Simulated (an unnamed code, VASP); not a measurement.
Ba2TeS: VASP beside the unnamed code

File POSCAR:

```
Ba2TeS
1.0
    4.7442621459      0.0000000000      0.0000000000
    0.0000000000      4.7442621459      0.0000000000
    0.0000000000      0.0000000000      6.7154406009
S Ba Te
1 2 1
Direct
    0.0000000000      0.0000000000      0.0000000000
    0.0000000000      0.0000000000      0.5000000000
    0.5000000000      0.5000000000      0.0000000000
    0.5000000000      0.5000000000      0.5000000000
```

File INCAR.step1:

```
  PREC = Accurate
  ENCUT = 520
  ISMEAR = 0
  SIGMA = 0.01
  LREAL = False
  LASPH = True
  NELM = 60
  NBANDS = 24
  GGA = PE
  ALGO = Normal
  EDIFF = 1E-4
  LWAVE = True
  LCHARG = False
```

File INCAR.step2:

```
  PREC = Accurate
  ENCUT = 520
  EDIFF = 1E-6
  ISMEAR = 0
  SIGMA = 0.01
  LREAL = False
  LASPH = True
  NELM = 60
  ALGO = Normal
  ISIF = 2
  LWAVE = False
  LCHARG = False
  METAGGA = R2SCAN
  LMIXTAU = True
  NBANDS = 24
  ISTART = 1
```

KPOINTS

```
Automatic mesh
0
Gamma
  4 4 4
```

Input for the unnamed code:

```yaml
crystal:
  lattice:
    - [4.7442621459, 0.0, 0.0]
    - [0.0, 4.7442621459, 0.0]
    - [0.0, 0.0, 6.7154406009]
  atoms:
    - { symbol: S, position: [0.0, 0.0, 0.0] }
    - { symbol: Ba, position: [0.0, 0.0, 0.5] }
    - { symbol: Te, position: [0.5, 0.5, 0.5] }
    - { symbol: Ba, position: [0.5, 0.5, 0.0] }
kpoints:
  mp_grid: { grid: [4, 4, 4] }
hamiltonian:
  xc: r2scan
scf:
  occupations: { method: fixed }
  n_extra_bands: 5
output:
  forces: true
  stress: true
  eigenvalues: true
```

Alike in both runs: task single point; functional r2SCAN; k mesh 4 × 4 × 4; no spin polarisation.

|  | VASP | unnamed code |
| --- | --- | --- |
| version | VASP 6.6.1 | unnamed code |
| potentials or method | VASP PAW PBE potentials, release 64 (S, Ba_sv, Te) | plane waves, PAW |
| plane-wave cutoff (eV) | 520 | 500 |
| occupations | gaussian, width 0.01 eV | fixed |
| valence electrons in the cell | 32 | 42 |

```tsv
	VASP	unnamed code	unnamed code less VASP
gap on the k mesh at the Fermi level (eV)	1.99	2.08	+0.092
pressure (GPa)	1.6	1.2	-0.45
```

VASP's potentials were made for PBE, not for r2SCAN. VASP's potentials hold 32 valence electrons a cell and the unnamed code's 42, so a difference there can come from the potentials and not from the codes.

Spin-orbit coupling is off throughout.

Time and hardware:

|  | VASP | unnamed code |
| --- | --- | --- |
| wall time | not given | 12 s |
| run on | 1 core | 2 threads |
| processor | Intel Xeon 8259CL | Arm Neoverse N1 |
| launch command | `mpirun -np 1 vasp_std > vasp.out` | `dft run input.yaml --threads 2 --pin off --max-ram 2764MiB --backend cpu --events-out ev --progress --plain --runs-dir out` |

Each run was timed once on a shared host, so it is rough. A run may also have computed things that aren't shown. The unnamed code was a development build. These times show the scale of the cost.
